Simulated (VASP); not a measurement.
# CsCl (Fm-3m) in VASP: further runs, part 2 of 2

VASP 6.6.1.

## 4. Single point, LDA (44.11 Å³/atom)

This run uses another cell than the first one, of 44.11 Å³/atom.

INCAR reads:

```
  PREC = Accurate
  ENCUT = 500
  EDIFF = 1E-6
  ISMEAR = -1
  SIGMA = 0.02
  LREAL = F
  LASPH = T
  NELM = 120
  ALGO = Normal
  ISIF = 2
  LWAVE = F
  LCHARG = F
  GGA = CA
  NBANDS = 15
  GGA_COMPAT = F
```

KPOINTS reads:

```
Automatic mesh
0
Gamma
  6 6 6
```

POSCAR reads:

```
CsCl
1.0
    0.0000000000      3.5332457106      3.5332457106
    3.5332457106      0.0000000000      3.5332457106
    3.5332457106      3.5332457106      0.0000000000
Cs Cl
1 1
Direct
    0.0000000000      0.0000000000      0.0000000000
    0.5000000000      0.5000000000      0.5000000000
```

Potentials or basis: VASP PAW LDA potentials, release 64 (Cs_sv, Cl).

Launch:

```sh
cat potpaw_LDA.64/Cs_sv/POTCAR potpaw_LDA.64/Cl/POTCAR > POTCAR
mpirun -np 1 vasp_std > vasp.out
```

OUTCAR:

```text
PREC = Accurate
   ENCUT = 500
   EDIFF = 1E-6
   ISMEAR = -1
   LREAL = F
   LASPH = T
   NELM = 120
   ISIF = 2
   GGA = CA

 ion  position               nearest neighbor table
   1  0.000  0.000  0.000-
   2  0.500  0.500  0.500-

  LATTYP: Found a face centered cubic cell.
 ALAT       =     7.0664914212

  Lattice vectors:

 A1 = (   0.0000000000,   3.5332457106,   3.5332457106)
 A2 = (   3.5332457106,   0.0000000000,   3.5332457106)
 A3 = (   3.5332457106,   3.5332457106,   0.0000000000)

Analysis of symmetry for initial positions (statically):
=====================================================================
 Subroutine PRICEL returns:
 Original cell was already a primitive cell.

 Routine SETGRP: Setting up the symmetry group for a
 face centered cubic supercell.

 Subroutine GETGRP returns: Found 48 space group operations
 (whereof 48 operations were pure point group operations)
 out of a pool of 48 trial point group operations.

The static configuration has the point symmetry O_h .

Analysis of symmetry for dynamics (positions and initial velocities):
=====================================================================
 Subroutine PRICEL returns:
 Original cell was already a primitive cell.

 Routine SETGRP: Setting up the symmetry group for a
 face centered cubic supercell.

 Subroutine GETGRP returns: Found 48 space group operations
 (whereof 48 operations were pure point group operations)
 out of a pool of 48 trial point group operations.

The dynamic configuration has the point symmetry O_h .

 Subroutine INISYM returns: Found 48 space group operations
 (whereof 48 operations are pure point group operations),
 and found     1 'primitive' translations

----------------------------------------------------------------------------------------

                                     Primitive cell

  volume of cell :      88.2168

  direct lattice vectors                    reciprocal lattice vectors
     0.000000000  3.533245711  3.533245711    -0.141512943  0.141512943  0.141512943
     3.533245711  0.000000000  3.533245711     0.141512943 -0.141512943  0.141512943
     3.533245711  3.533245711  0.000000000     0.141512943  0.141512943 -0.141512943

  length of vectors
     4.996764003  4.996764003  4.996764003     0.245107608  0.245107608  0.245107608

  position of ions in fractional coordinates (direct lattice)
     0.000000000  0.000000000  0.000000000
     0.500000000  0.500000000  0.500000000

  ion indices of the primitive-cell ions
   primitive index   ion index
                 1           1
                 2           2

----------------------------------------------------------------------------------------

 KPOINTS: Automatic mesh

Automatic generation of k-mesh.
 Grid dimensions read from file:
 generate k-points for:    6    6    6

 Generating k-lattice:

  Cartesian coordinates                     Fractional coordinates (reciprocal lattice)
    -0.023585491  0.023585491  0.023585491     0.166666667  0.000000000  0.000000000
     0.023585491 -0.023585491  0.023585491     0.000000000  0.166666667  0.000000000
     0.023585491  0.023585491 -0.023585491     0.000000000  0.000000000  0.166666667

  Length of vectors
     0.040851268  0.040851268  0.040851268

  Shift w.r.t. Gamma in fractional coordinates (k-lattice)
     0.000000000  0.000000000  0.000000000

 Subroutine IBZKPT returns following result:
 ===========================================

 Found     16 irreducible k-points:

 Following reciprocal coordinates:
            Coordinates               Weight
  0.000000  0.000000  0.000000      1.000000
  0.166667  0.000000  0.000000      8.000000
  0.333333  0.000000  0.000000      8.000000
  0.500000  0.000000  0.000000      4.000000
  0.166667  0.166667  0.000000      6.000000
  0.333333  0.166667  0.000000     24.000000
[... 8 lines left out ...]
 -0.333333  0.333333  0.166667     24.000000
 -0.333333  0.500000  0.166667     12.000000
   k-points           NKPTS =     16   k-points in BZ     NKDIM =     16   number of bands    NBANDS=     15
   number of dos      NEDOS =    301   number of ions     NIONS =      2
   total plane-waves  NPLWV =  46656
   dimension x,y,z NGX =    36 NGY =   36 NGZ =   36
   dimension x,y,z NGXF=    72 NGYF=   72 NGZF=   72
   ions per type =               1   1
   NGX,Y,Z   is equivalent  to a cutoff of  11.98, 11.98, 11.98 a.u.
   NGXF,Y,Z  is equivalent  to a cutoff of  23.95, 23.95, 23.95 a.u.
 SYSTEM =  unknown system
   PREC   = accura    normal or accurate (medium, high low for compatibility)
   ISTART =      0    job   : 0-new  1-cont  2-samecut
   ICHARG =      2    charge: 1-file 2-atom 10-const
   ISPIN  =      1    spin polarized calculation?
   LNONCOLLINEAR =      F non collinear calculations
   LSORBIT =      F    spin-orbit coupling
   LASPH  =      T    aspherical Exc in radial PAW
   ENCUT  =  500.0 eV  36.75 Ry    6.06 a.u.   9.11  9.11  9.11*2*pi/ulx,y,z
   NELM   =    120;   NELMIN=  2; NELMDL= -5     # of ELM steps
   EDIFF  = 0.1E-05   stopping-criterion for ELM
   LREAL  =      F    real-space projection
   EDIFFG = 0.1E-04   stopping-criterion for IOM
   NSW    =      0    number of steps for IOM
   IBRION =     -1    ionic relax: 0-MD 1-quasi-New 2-CG
   NFREE  =      0    steps in history (QN), initial steepest desc. (CG)
   ISIF   =      2    stress and relaxation
   ISYM   =      2    0-nonsym 1-usesym 2-fastsym
   POTIM  = 0.5000    time-step for ionic-motion
   TEBEG  =    0.0;   TEEND  =   0.0 temperature during run
   PSTRESS=    0.0 pullay stress
   NELECT =      16.0000    total number of electrons
   NUPDOWN=      -1.0000    fix difference up-down
   EMIN   =  10.00;   EMAX   =-10.00  energy-range for DOS
   EFERMI =   0.00;   METHOD = LEGACY
   ISMEAR =    -1;   SIGMA  =   0.02  broadening in eV -4-tet -1-fermi 0-gaus
   EFERMI_NEDOS =   21; number of points for ismear=-14 and -15
   IALGO  =     38    algorithm
   IMIX   =      4    mixing-type and parameters
     AMIX     =   0.40;   BMIX     =  1.00
     AMIX_MAG =   1.60;   BMIX_MAG =  1.00
  volume/ion in A,a.u.               =      44.11       297.66
  Fermi-wavevector in a.u.,A,eV,Ry     =   0.926683  1.751176 11.683875  0.858741
  Thomas-Fermi vector in A             =   2.052671
   LORBIT       =      0    0 simple, 1 ext, 2 COOP (PROOUT), +10 PAW based schemes
   GGA     = CA    functional components
   LHFCALC =     F    Hartree Fock is set to
   AEXX    =    0.0000 exact exchange contribution
   IVDW    =     0    specifies the selected vdW correction
   LEPSILON=     F    determine dielectric tensor
   LRPA    =     F    only Hartree local field effects (RPA)
 non-spin polarized calculation
  energy-cutoff  :      500.00
  volume of cell :       88.22
 maximum number of plane-waves:      2253
   NGX = 19   NGY = 19   NGZ = 19

 number of electron      16.0000001 magnetization

 Free energy of the ion-electron system (eV)
  ---------------------------------------------------
  ext. energy  EPLUGINS =         0.00000000
  ---------------------------------------------------
  free energy    TOTEN  =        -7.17767336 eV

  energy without entropy =       -7.17767336  energy(sigma->0) =       -7.17767336

 E-fermi :  -1.4089     XC(G=0):  -7.5361

 val. band max:       -1.8607762529   @ k =   0.5000   0.5000   0.0000
 cond. band min:       2.5676222007   @ k =   0.0000   0.0000   0.0000
 fundamental gap:      4.4283984535
 Fermi energy:        -1.4088902113

 k-point     1 :       0.0000    0.0000    0.0000
  band No.  band energies     occupation
      1     -20.8060      2.00000
      2     -13.6186      2.00000
      3      -7.5232      2.00000
      4      -7.5232      2.00000
      5      -7.5232      2.00000
      6      -1.8706      2.00000
      7      -1.8706      2.00000
      8      -1.8706      2.00000
      9       2.5676      0.00000
     10       4.9205      0.00000
     11       4.9205      0.00000
     12       4.9205      0.00000
     13       5.8646      0.00000
     14       5.8646      0.00000
[... 257 lines left out ...]
      2     -13.6325      2.00000
      3      -7.8696      2.00000
      4      -7.7470      2.00000
      5      -7.5875      2.00000
      6      -2.1598      2.00000
      7      -1.8980      2.00000
      8      -1.8858      2.00000
      9       3.9894      0.00000
     10       5.5343      0.00000
     11       5.6744      0.00000
     12       7.1247      0.00000
     13       7.5114      0.00000
     14       8.1843      0.00000
     15       8.9510      0.00000

------------------------ aborting loop because EDIFF is reached ----------------------------------------

  FORCE on cell =-STRESS in cart. coord.  units (eV):
  Direction    XX          YY          ZZ          XY          YZ          ZX
  --------------------------------------------------------------------------------------
  -------------------------------------------------------------------------------------
  Total       -1.0415258     -1.0415258     -1.0415258     -0.0000000     -0.0000000      0.0000000
  in kB      -18.9159912    -18.9159912    -18.9159912     -0.0000000     -0.0000000      0.0000000
  external PRESSURE =     -18.9159912 kB  Pullay stress =       0.0000000 kB

 VOLUME and BASIS-vectors are now :
 -----------------------------------------------------------------------------
  energy-cutoff  :      500.00
  volume of cell :       88.22
      direct lattice vectors                 reciprocal lattice vectors
     0.000000000  3.533245711  3.533245711    -0.141512943  0.141512943  0.141512943
     3.533245711  0.000000000  3.533245711     0.141512943 -0.141512943  0.141512943
     3.533245711  3.533245711  0.000000000     0.141512943  0.141512943 -0.141512943

 POSITION                                       TOTAL-FORCE (eV/Angst)
 -----------------------------------------------------------------------------------
      0.00000      0.00000      0.00000         0.000000     -0.000000     -0.000000
      3.53325      3.53325      3.53325        -0.000000      0.000000      0.000000
 -----------------------------------------------------------------------------------
    total drift:                                0.000000      0.000000      0.000000

  FREE ENERGIE OF THE ION-ELECTRON SYSTEM (eV)
  ---------------------------------------------------
  free  energy   TOTEN  =        -7.1776733626 eV

  energy  without entropy=       -7.1776733626  energy(sigma->0) =       -7.17767336
```

stdout:

```text
POSCAR found type information on POSCAR CsCl
 POSCAR found :  2 types and       2 ions
 scaLAPACK will be used
 LDA part: xc-table for (Slater(with rela. corr.)+CA(PZ))
 , standard interpolation
 POSCAR, INCAR and KPOINTS ok, starting setup
 FFT: planning ... GRIDC
 FFT: planning ... GRID_SOFT
 FFT: planning ... GRID
 WAVECAR not read
 entering main loop
```

It took 14 s on 1 thread of Intel Xeon Platinum 8259CL at 2.50GHz (Skylake/Cascade Lake), shared host; peak memory 0.17 GiB.

What came out:

* Free energy: -7.1777 eV
* Pressure: -1.9 GPa
* Band gap on the k mesh: 4.43 eV (least direct gap 4.44 eV)

Levels at points of the mesh, in eV from the valence-band top:
| k point | band 6 | band 7 | band 8 | band 9 | band 10 | band 11 |
| --- | --- | --- | --- | --- | --- | --- |
| (0.00, 0.00, 0.00) | -0.01 | -0.01 | -0.01 | 4.43 | 6.78 | 6.78 |
| (0.50, 0.00, 0.00) | -0.66 | -0.35 | -0.35 | 6.59 | 7.32 | 8.45 |
| (0.50, 0.50, 0.00) | -0.03 | 0.00 | 0.00 | 5.22 | 6.97 | 8.64 |

Caveat: spin-orbit coupling is left out, which moves the levels of the heavy elements.

## 5. Summary

| cell | gap on the mesh (eV) | pressure (GPa) |
| --- | --- | --- |
| a = 4.897 Å, angles 60.0°, 2 atoms | 4.58 | -1.3 |
| a = 4.947 Å, angles 60.0°, 2 atoms | 4.50 | -1.6 |
| a = 4.997 Å, angles 60.0°, 2 atoms | 4.43 | -1.9 |

Alike in all rows: task single point; level LDA; potentials or basis VASP PAW LDA potentials, release 64 (Cs_sv, Cl); no spin polarisation; k mesh 6 × 6 × 6; cutoff (eV) 500; smearing fermi-dirac 0.02 eV.

Caveats: spin-orbit coupling is left out, which moves the levels of the heavy elements.

Total energies depend on the potentials used, so only differences within one code and one set of settings carry meaning.
